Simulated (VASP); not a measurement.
CuSi16 (a cell with a defect), 17 atoms in the cell. The cell holds a defect, 17 atoms: a = 7.679 Å, b = 7.679 Å, c = 7.679 Å, α = 60.00°, β = 60.00°, γ = 60.00°. 

```yaml
Program: VASP 6.6.1
Task: single point
Functional: PBE
Potentials_or_basis: VASP PAW PBE potentials, release 64 (Si, Cu)
Cutoff: 520 eV
k_mesh: 2 × 2 × 2
Occupations: gaussian, width 0.02 eV
Spin: no spin polarisation
Dipole_correction: no
Charge: 1
Further_INCAR_settings: ALGO = Normal; EDIFF = 1e-06; NBANDS = 52; NELECT = 74.0
```

Potentials or basis: VASP PAW PBE potentials, release 64 (Si, Cu).

The run is started by

```bash
$ cat potpaw_PBE.64/Si/POTCAR potpaw_PBE.64/Cu/POTCAR > POTCAR
$ mpirun -np 1 vasp_std > vasp.out
```

Hardware: 1 thread of Intel(R) Xeon(R) Processor (Emerald Rapids), on a shared host.

Task: Estimate the wall time of this run.

Result: Wall time 5.5 min on 1 thread of Intel(R) Xeon(R) Processor (Emerald Rapids) (shared host), peak memory 0.54 GiB. Counts: scf iterations 20, k points 8.
